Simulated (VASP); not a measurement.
Wanted: the native input for a VASP 6.6.1 run.

* Task: relaxation of cell and atoms
* Functional: PBE
* Potentials or basis: VASP PAW PBE potentials, release 64 (Ta_pv, W_sv, N)
* Cutoff: 600 eV
* k mesh: 6 × 6 × 6
* Occupations: gaussian, width 0.1 eV
* Spin: no spin polarisation
* Dipole correction: no
* Further INCAR settings: ALGO = Normal; EDIFF = 1e-06; IBRION = 2; EDIFFG = -0.01; NSW = 100; ISIF = 3

The structure of Ta3WN2 lies in POSCAR:

```
Ta3WN2
1.0
    3.4086351532      1.9679764232      3.3794349719
   -3.4086351532      1.9679764232      3.3794349719
    0.0000000000     -3.9359528465      3.3794349719
Ta W N
3 1 2
Direct
    0.5000000000      0.0000000000      0.0000000000
    0.0000000000      0.0000000000      0.5000000000
    0.0000000000      0.5000000000      0.0000000000
    0.0000000000      0.0000000000      0.0000000000
    0.2203931140      0.2203931140      0.2203931140
    0.7796068860      0.7796068860      0.7796068860
```

The cell was generated, and may not be a known phase.

One way to write it, as run:

INCAR

```
SYSTEM = Ta3WN2
PREC     = Accurate       ! precision mode
ENCUT    = 600            ! plane-wave cutoff, eV
EDIFF    = 1E-6           ! SCF threshold, eV
ISMEAR   = 0              ! smearing method
SIGMA    = 0.1            ! smearing width, eV
LREAL    = .FALSE.        ! projectors in reciprocal space
LASPH    = .TRUE.         ! aspherical terms in the spheres
NELM     = 60             ! most SCF steps
ALGO     = Normal         ! electronic algorithm
ISIF     = 3              ! what is computed and relaxed
LWAVE    = .FALSE.        ! write WAVECAR
LCHARG   = .FALSE.        ! write CHGCAR
GGA      = PE             ! functional
IBRION   = 2              ! ionic algorithm
NSW      = 100            ! ionic steps
EDIFFG   = -0.01          ! ionic threshold
```

KPOINTS

```
regular mesh
0
G
  6 6 6
  0 0 0
```

Potentials or basis: VASP PAW PBE potentials, release 64 (Ta_pv, W_sv, N).

Run with:

```console
$ cat potpaw_PBE.64/Ta_pv/POTCAR potpaw_PBE.64/W_sv/POTCAR potpaw_PBE.64/N/POTCAR > POTCAR
$ mpirun -np 1 vasp_std > vasp.out
```

It gave:

The relaxed volume is 22.73 Å³/atom and the relaxed cell is a = 5.192 Å, b = 5.192 Å, c = 5.192 Å, α = 82.15°, β = 82.15°, γ = 82.15°. The space group after relaxing (to 0.1 Å) is R-3m (No. 166) and the energy gained by relaxing is 0.1 meV/atom. The ionic steps are 8. The pressure after relaxing is 0.0 GPa and the band gap on the k mesh is zero (an odd number of electrons rules out a gap without spin polarisation).

Caveat: spin-orbit coupling is left out, which moves the levels of the heavy elements.

It took 6.9 min on 1 thread of Intel(R) Xeon(R) 6975P-C (Granite Rapids) (shared host), peak memory 0.39 GiB.
